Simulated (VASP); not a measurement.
# LiNbO3 (R-3c) in VASP: a series of runs

LiNbO3 is run at these levels: PBE; tasks: single point.

Everything below comes from runs of VASP 6.6.1. Logs are shortened: lines on timing, memory, paths and dates and some standing lists are left out, and cuts for length are marked.

## 1. The cell of the first run

Symmetry: R-3c, No. 167, trigonal system. The conventional cell has a = 4.857 Å, b = 4.857 Å, c = 13.336 Å, α = 90.00°, β = 90.00°, γ = 120.00°. Li (site symmetry 32) has 3 O at 1.85 Å within 2.5 Å. Nb (site symmetry -3) has 6 O at 1.88 Å within 2.5 Å. O (site symmetry 2) has 1 Li at 1.85 Å and 2 Nb at 1.88 Å within 2.5 Å.

## 2. Single point, PBE

Input file INCAR:

```
PREC = Accurate ; ENCUT = 520
EDIFF = 1E-7 ; ISMEAR = 0
SIGMA = 0.05 ; LREAL = F
LASPH = T ; NELM = 60
ALGO = Normal ; ISIF = 2
LWAVE = F ; LCHARG = F
GGA = PE ; NBANDS = 45
```

Input file KPOINTS:

```
Automatic mesh
0
Gamma
  6 6 6
```

Input file POSCAR:

```
LiNbO3
1.0
    2.4287000000      1.4022105988      4.4452000000
   -2.4287000000      1.4022105988      4.4452000000
    0.0000000000     -2.8044211975      4.4452000000
Li Nb O
2 2 6
Direct
    0.2500000000      0.2500000000      0.2500000000
    0.7500000000      0.7500000000      0.7500000000
    0.0000000000      0.0000000000      0.0000000000
    0.5000000000      0.5000000000      0.5000000000
    0.1303353734      0.3696646266      0.7500000000
    0.7500000000      0.1303353734      0.3696646266
    0.3696646266      0.7500000000      0.1303353734
    0.8696646266      0.6303353734      0.2500000000
    0.2500000000      0.8696646266      0.6303353734
    0.6303353734      0.2500000000      0.8696646266
```

Potentials or basis: VASP PAW PBE potentials, release 64 (Li_sv, Nb_sv, O).

Started as:

```sh
> cat potpaw_PBE.64/Li_sv/POTCAR potpaw_PBE.64/Nb_sv/POTCAR potpaw_PBE.64/O/POTCAR > POTCAR
> mpirun -np 1 vasp_std > vasp.out
```

OUTCAR:

```text
PREC = Accurate
   ENCUT = 520
   EDIFF = 1E-7
   ISMEAR = 0
   LREAL = F
   LASPH = T
   NELM = 60
   ISIF = 2
   GGA = PE

 ion  position               nearest neighbor table
   1  0.250  0.250  0.250-   9 1.85  10 1.85   8 1.85
   2  0.750  0.750  0.750-   6 1.85   7 1.85   5 1.85
   3  0.000  0.000  0.000-   6 1.88   9 1.88   8 1.88   5 1.88   7 1.88  10 1.88
   4  0.500  0.500  0.500-   7 1.88  10 1.88   8 1.88   5 1.88   9 1.88   6 1.88
   5  0.130  0.370  0.750-   2 1.85   3 1.88   4 1.88
   6  0.750  0.130  0.370-   2 1.85   3 1.88   4 1.88
   7  0.370  0.750  0.130-   2 1.85   4 1.88   3 1.88
   8  0.870  0.630  0.250-   1 1.85   3 1.88   4 1.88
   9  0.250  0.870  0.630-   1 1.85   3 1.88   4 1.88
  10  0.630  0.250  0.870-   1 1.85   4 1.88   3 1.88

  LATTYP: Found a trigonal (rhomboedric) cell.
 ALAT       =     5.2559091786
 COS(alpha) =     0.5729467443

  Lattice vectors:

 A1 = (   2.4287000000,   1.4022105988,   4.4452000000)
 A2 = (  -2.4287000000,   1.4022105988,   4.4452000000)
 A3 = (   0.0000000000,  -2.8044211975,   4.4452000000)

Analysis of symmetry for initial positions (statically):
=====================================================================
 Subroutine PRICEL returns:
 Original cell was already a primitive cell.

 Routine SETGRP: Setting up the symmetry group for a
 trigonal (rhombohedral) supercell.

 Subroutine GETGRP returns: Found 12 space group operations
 (whereof  6 operations were pure point group operations)
 out of a pool of 12 trial point group operations.

The static configuration has the point symmetry S_6 .
 The point group associated with its full space group is D_3d.

Analysis of symmetry for dynamics (positions and initial velocities):
=====================================================================
 Subroutine PRICEL returns:
 Original cell was already a primitive cell.

 Routine SETGRP: Setting up the symmetry group for a
 trigonal (rhombohedral) supercell.

 Subroutine GETGRP returns: Found 12 space group operations
 (whereof  6 operations were pure point group operations)
 out of a pool of 12 trial point group operations.

The dynamic configuration has the point symmetry S_6 .
 The point group associated with its full space group is D_3d.

 Subroutine INISYM returns: Found 12 space group operations
 (whereof  6 operations are pure point group operations),
 and found     1 'primitive' translations

----------------------------------------------------------------------------------------

                                     Primitive cell

  volume of cell :      90.8301

  direct lattice vectors                    reciprocal lattice vectors
     2.428700000  1.402210599  4.445200000     0.205871454  0.118859939  0.074987252
    -2.428700000  1.402210599  4.445200000    -0.205871454  0.118859939  0.074987252
     0.000000000 -2.804421197  4.445200000     0.000000000 -0.237719879  0.074987252

  length of vectors
     5.255909179  5.255909179  5.255909179     0.249266582  0.249266582  0.249266582

  position of ions in fractional coordinates (direct lattice)
     0.250000000  0.250000000  0.250000000
     0.750000000  0.750000000  0.750000000
     0.000000000  0.000000000  0.000000000
     0.500000000  0.500000000  0.500000000
     0.130335373  0.369664627  0.750000000
     0.750000000  0.130335373  0.369664627
     0.369664627  0.750000000  0.130335373
     0.869664627  0.630335373  0.250000000
     0.250000000  0.869664627  0.630335373
     0.630335373  0.250000000  0.869664627

  ion indices of the primitive-cell ions
   primitive index   ion index
                 1           1
                 2           2
                 3           3
                 4           4
                 5           5
                 6           6
                 7           7
                 8           8
                 9           9
                10          10

----------------------------------------------------------------------------------------

 KPOINTS: Automatic mesh

Automatic generation of k-mesh.
 Grid dimensions read from file:
 generate k-points for:    6    6    6

 Generating k-lattice:

  Cartesian coordinates                     Fractional coordinates (reciprocal lattice)
     0.034311909  0.019809990  0.012497875     0.166666667  0.000000000  0.000000000
    -0.034311909  0.019809990  0.012497875     0.000000000  0.166666667  0.000000000
     0.000000000 -0.039619980  0.012497875     0.000000000  0.000000000  0.166666667

  Length of vectors
     0.041544430  0.041544430  0.041544430

  Shift w.r.t. Gamma in fractional coordinates (k-lattice)
     0.000000000  0.000000000  0.000000000

 Subroutine IBZKPT returns following result:
 ===========================================

 Found     32 irreducible k-points:

 Following reciprocal coordinates:
            Coordinates               Weight
  0.000000  0.000000  0.000000      1.000000
  0.166667 -0.000000  0.000000      6.000000
  0.333333 -0.000000  0.000000      6.000000
  0.500000 -0.000000  0.000000      3.000000
  0.166667  0.166667  0.000000      6.000000
  0.333333  0.166667 -0.000000     12.000000
[... 16 lines left out ...]
  0.500000  0.500000  0.166667      6.000000
 -0.333333  0.500000  0.166667     12.000000
 [... further k-points ...]
   k-points           NKPTS =     32   k-points in BZ     NKDIM =     32   number of bands    NBANDS=     45
   number of dos      NEDOS =    301   number of ions     NIONS =     10
   total plane-waves  NPLWV =  64000
   dimension x,y,z NGX =    40 NGY =   40 NGZ =   40
   dimension x,y,z NGXF=    80 NGYF=   80 NGZF=   80
   ions per type =               2   2   6
   NGX,Y,Z   is equivalent  to a cutoff of  12.65, 12.65, 12.65 a.u.
   NGXF,Y,Z  is equivalent  to a cutoff of  25.30, 25.30, 25.30 a.u.
 SYSTEM =  unknown system
   PREC   = accura    normal or accurate (medium, high low for compatibility)
   ISTART =      0    job   : 0-new  1-cont  2-samecut
   ICHARG =      2    charge: 1-file 2-atom 10-const
   ISPIN  =      1    spin polarized calculation?
   LNONCOLLINEAR =      F non collinear calculations
   LSORBIT =      F    spin-orbit coupling
   LASPH  =      T    aspherical Exc in radial PAW
   ENCUT  =  520.0 eV  38.22 Ry    6.18 a.u.   9.77  9.77  9.77*2*pi/ulx,y,z
   NELM   =     60;   NELMIN=  2; NELMDL= -5     # of ELM steps
   EDIFF  = 0.1E-06   stopping-criterion for ELM
   LREAL  =      F    real-space projection
   EDIFFG = 0.1E-05   stopping-criterion for IOM
   NSW    =      0    number of steps for IOM
   IBRION =     -1    ionic relax: 0-MD 1-quasi-New 2-CG
   NFREE  =      0    steps in history (QN), initial steepest desc. (CG)
   ISIF   =      2    stress and relaxation
   ISYM   =      2    0-nonsym 1-usesym 2-fastsym
   POTIM  = 0.5000    time-step for ionic-motion
   TEBEG  =    0.0;   TEEND  =   0.0 temperature during run
   PSTRESS=    0.0 pullay stress
   NELECT =      68.0000    total number of electrons
   NUPDOWN=      -1.0000    fix difference up-down
   EMIN   =  10.00;   EMAX   =-10.00  energy-range for DOS
   EFERMI =   0.00;   METHOD = LEGACY
   ISMEAR =     0;   SIGMA  =   0.05  broadening in eV -4-tet -1-fermi 0-gaus
   EFERMI_NEDOS =   21; number of points for ismear=-14 and -15
   IALGO  =     38    algorithm
   IMIX   =      4    mixing-type and parameters
     AMIX     =   0.40;   BMIX     =  1.00
     AMIX_MAG =   1.60;   BMIX_MAG =  1.00
  volume/ion in A,a.u.               =       9.08        61.30
  Fermi-wavevector in a.u.,A,eV,Ry     =   1.486510  2.809097 30.064967  2.209713
  Thomas-Fermi vector in A             =   2.599787
   LORBIT       =      0    0 simple, 1 ext, 2 COOP (PROOUT), +10 PAW based schemes
   GGA     = PE    functional components
   LHFCALC =     F    Hartree Fock is set to
   AEXX    =    0.0000 exact exchange contribution
   IVDW    =     0    specifies the selected vdW correction
   LEPSILON=     F    determine dielectric tensor
   LRPA    =     F    only Hartree local field effects (RPA)
 non-spin polarized calculation
 Gauss-broadening in eV      SIGMA  =   0.05
  energy-cutoff  :      520.00
  volume of cell :       90.83
 maximum number of plane-waves:      2460
   NGX = 19   NGY = 19   NGZ = 19

 number of electron      67.9999995 magnetization

 Free energy of the ion-electron system (eV)
  ---------------------------------------------------
  ext. energy  EPLUGINS =         0.00000000
  ---------------------------------------------------
  free energy    TOTEN  =       -77.10407140 eV

  energy without entropy =      -77.10407140  energy(sigma->0) =      -77.10407140

 E-fermi :   5.6024     XC(G=0): -11.5970

 val. band max:        5.2857276038   @ k =  -0.1667   0.1667   0.0000
 cond. band min:       8.3160069485   @ k =   0.5000   0.5000   0.0000
 fundamental gap:      3.0302793447
 Fermi energy:         5.6024242082

 k-point     1 :       0.0000    0.0000    0.0000
  band No.  band energies     occupation
      1     -48.4396      2.00000
      2     -48.4031      2.00000
      3     -37.3402      2.00000
      4     -37.3359      2.00000
      5     -25.0791      2.00000
      6     -25.0451      2.00000
[... 37 lines left out ...]
     44      17.0908      0.00000
     45      17.3722      0.00000

 k-point     2 :       0.1667   -0.0000    0.0000
  band No.  band energies     occupation
      1     -48.4372      2.00000
      2     -48.4055      2.00000
      3     -37.3400      2.00000
      4     -37.3361      2.00000
      5     -25.0535      2.00000
      6     -25.0267      2.00000
[... 37 lines left out ...]
     44      16.9898      0.00000
     45      17.3419      0.00000

 k-point     3 :       0.3333   -0.0000    0.0000
  band No.  band energies     occupation
      1     -48.4304      2.00000
      2     -48.4121      2.00000
      3     -37.3393      2.00000
      4     -37.3370      2.00000
      5     -24.9823      2.00000
      6     -24.9735      2.00000
[... 37 lines left out ...]
     44      16.6757      0.00000
     45      16.8121      0.00000

 k-point     4 :       0.5000   -0.0000    0.0000
  band No.  band energies     occupation
      1     -48.4212      2.00000
      2     -48.4212      2.00000
      3     -37.3382      2.00000
      4     -37.3382      2.00000
      5     -24.8954      2.00000
      6     -24.8954      2.00000
[... 901 lines left out ...]
     44      16.4697      0.00000
     45      16.6542      0.00000

 k-point    23 :       0.5000    0.5000    0.1667
  band No.  band energies     occupation
      1     -48.4265      2.00000
      2     -48.4160      2.00000
      3     -37.3390      2.00000
      4     -37.3374      2.00000
      5     -25.0711      2.00000
      6     -25.0619      2.00000
[... 37 lines left out ...]
     44      16.1253      0.00000
     45      16.5777      0.00000

 k-point    24 :      -0.3333    0.5000    0.1667
  band No.  band energies     occupation
      1     -48.4242      2.00000
      2     -48.4182      2.00000
      3     -37.3387      2.00000
      4     -37.3378      2.00000
      5     -25.0942      2.00000
      6     -25.0843      2.00000
[... 37 lines left out ...]
     44      16.1352      0.00000
     45      16.8127      0.00000

 [... further k-points ...]

------------------------ aborting loop because EDIFF is reached ----------------------------------------

  FORCE on cell =-STRESS in cart. coord.  units (eV):
  Direction    XX          YY          ZZ          XY          YZ          ZX
  --------------------------------------------------------------------------------------
  -------------------------------------------------------------------------------------
  Total       32.3470663     32.3470663     26.9420147      0.0000000      0.0000000     -0.0000000
  in kB      570.5790305    570.5790305    475.2378007      0.0000000      0.0000000     -0.0000000
  external PRESSURE =     538.7986206 kB  Pullay stress =       0.0000000 kB

 VOLUME and BASIS-vectors are now :
 -----------------------------------------------------------------------------
  energy-cutoff  :      520.00
  volume of cell :       90.83
      direct lattice vectors                 reciprocal lattice vectors
     2.428700000  1.402210599  4.445200000     0.205871454  0.118859939  0.074987252
    -2.428700000  1.402210599  4.445200000    -0.205871454  0.118859939  0.074987252
     0.000000000 -2.804421197  4.445200000     0.000000000 -0.237719879  0.074987252

 POSITION                                       TOTAL-FORCE (eV/Angst)
 -----------------------------------------------------------------------------------
      0.00000      0.00000      3.33390        -0.000000      0.000000      0.000000
      0.00000      0.00000     10.00170        -0.000000      0.000000      0.000000
      0.00000      0.00000      0.00000        -0.000000      0.000000      0.000000
      0.00000      0.00000      6.66780        -0.000000      0.000000      0.000000
     -0.58126     -1.40221      5.55650        -1.724669      0.000000      0.000000
      1.50498      0.19772      5.55650         0.862334     -1.493607      0.000000
     -0.92372      1.20449      5.55650         0.862334      1.493607      0.000000
      0.58126      1.40221      7.77910         1.724669      0.000000     -0.000000
     -1.50498     -0.19772      7.77910        -0.862334      1.493607      0.000000
      0.92372     -1.20449      7.77910        -0.862334     -1.493607      0.000000
 -----------------------------------------------------------------------------------
    total drift:                               -0.000000      0.000000     -0.000000

  FREE ENERGIE OF THE ION-ELECTRON SYSTEM (eV)
  ---------------------------------------------------
  free  energy   TOTEN  =       -77.1040714023 eV

  energy  without entropy=      -77.1040714023  energy(sigma->0) =      -77.10407140
```

It took 5.6 min on 1 thread of Oxide Virtual Turin-like, shared host; peak memory 0.27 GiB.

Results:

- Free energy: -77.1041 eV
- Largest force: 1.725 eV/Å
- Band gap on the k mesh: 3.03 eV (least direct gap 3.14 eV)

Forces in eV/Å, atoms in the order of the input:
```
Li   0.000  0.000  0.000
Li   0.000  0.000  0.000
Nb   0.000  0.000  0.000
Nb   0.000  0.000  0.000
O   -1.725  0.000  0.000
O    0.862 -1.494  0.000
O    0.862  1.494  0.000
O    1.725  0.000  0.000
O   -0.862  1.494  0.000
O   -0.862 -1.494  0.000
```

Levels at points of the mesh, in eV from the valence-band top:
```tsv
k point	band 31	band 32	band 33	band 34	band 35	band 36	band 37	band 38
(0.00, 0.00, 0.00)	-0.31	-0.16	-0.16	-0.07	3.07	3.07	3.48	5.91
(0.50, 0.00, 0.00)	-0.44	-0.44	-0.32	-0.32	4.96	4.96	5.12	5.12
(0.50, 0.50, 0.00)	-0.59	-0.33	-0.31	-0.31	3.03	4.50	5.00	5.27
(0.50, 0.50, 0.50)	-0.34	-0.34	-0.34	-0.34	5.27	5.27	5.50	5.50
```

Caveat: the cutoff is under 1.25 times the usual one of these potentials, so pressure, stress and relaxed cells hold a basis-set (Pulay) error; forces of over 1 eV/Å act on the atoms, so gaps and moduli don't describe the material at rest. A k mesh can miss the band edges.

(Continued in part 2 of 3.)
